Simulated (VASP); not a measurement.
A run of VASP 6.6.1:

INCAR

```
SYSTEM = Ti7Al24
ALGO = Normal ; EDIFF = 1E-6
ENCUT = 400 ; GGA_COMPAT = .False.
ISIF = 2 ; ISMEAR = 1
LASPH = .True. ; LCHARG = .True.
LELF = .True. ; LREAL = Auto
LVHAR = .True. ; LWAVE = .False.
NBANDS = 99 ; NELM = 120
PREC = Accurate ; SIGMA = 0.1
```

The input KPOINTS:

```
k-points
0
Gamma
  2 2 2
  0 0 0
```

POSCAR

```
Ti7Al24
1.0
    7.6895028900      0.0000000000      0.0000000000
    0.0000000000      7.6895028900      0.0000000000
    0.0000000000      0.0000000000      8.6237151200
Ti Al
7 24
Direct
    0.0022618200     -0.0037917800     -0.0001712600
    0.0022746700      0.5010299200     -0.0001739000
    0.2499059100      0.2485632600      0.4997835800
    0.4975349000     -0.0038196500     -0.0001730600
    0.7498538200      0.2485346700      0.4997713300
    0.4975064400      0.5010259600     -0.0001589500
    0.7498911600      0.7485803600      0.4998095800
    0.0114633900     -0.0130250100      0.4998111000
    0.2499063800      0.2486211800     -0.0001776900
   -0.0011560200      0.2486139700      0.2505417100
    0.2498389500      0.0041104500      0.7527205300
   -0.0011453600      0.2486402400      0.7490778000
    0.2498803900      0.0041181000      0.2468929600
    0.0115077900      0.5101769000      0.4998277300
    0.2498936100      0.7486247900     -0.0001850700
   -0.0055426600      0.7485773200      0.2469164500
    0.2499181400      0.4931258300      0.7527760700
   -0.0055760700      0.7486143900      0.7527451800
    0.2499002600      0.4930545300      0.2468843300
    0.4883386800     -0.0130864700      0.4998195300
    0.7498928000      0.2486199500     -0.0001894400
    0.5009502700      0.2485482000      0.2505423300
    0.7498775500     -0.0003336900      0.7490806000
    0.5009067700      0.2485646400      0.7490678300
    0.7499221900     -0.0004000000      0.2505425000
    0.4882685900      0.5101631400      0.4997931100
    0.7499092300      0.7486024500     -0.0002029200
    0.5053472600      0.7486079600      0.2469098400
    0.7498636300      0.4975508500      0.7490944900
    0.5053670400      0.7486088500      0.7527222500
    0.7498856200      0.4975798400      0.2505390300
```

Potentials or basis: VASP PAW LDA potentials, release 64 (Ti_sv, Al).

Run with:

```bash
$ cat potpaw_LDA.64/Ti_sv/POTCAR potpaw_LDA.64/Al/POTCAR > POTCAR
$ mpirun -np 1 vasp_std > vasp.out
```

Hardware: 1 thread of Oxide Virtual Turin-like Processor (shared host).

Estimate the wall time of this run.

Wall time 13 min on 1 thread of Oxide Virtual Turin-like Processor, on a shared host, peak memory 0.33 GiB. Counts: scf iterations 19, k points 8.
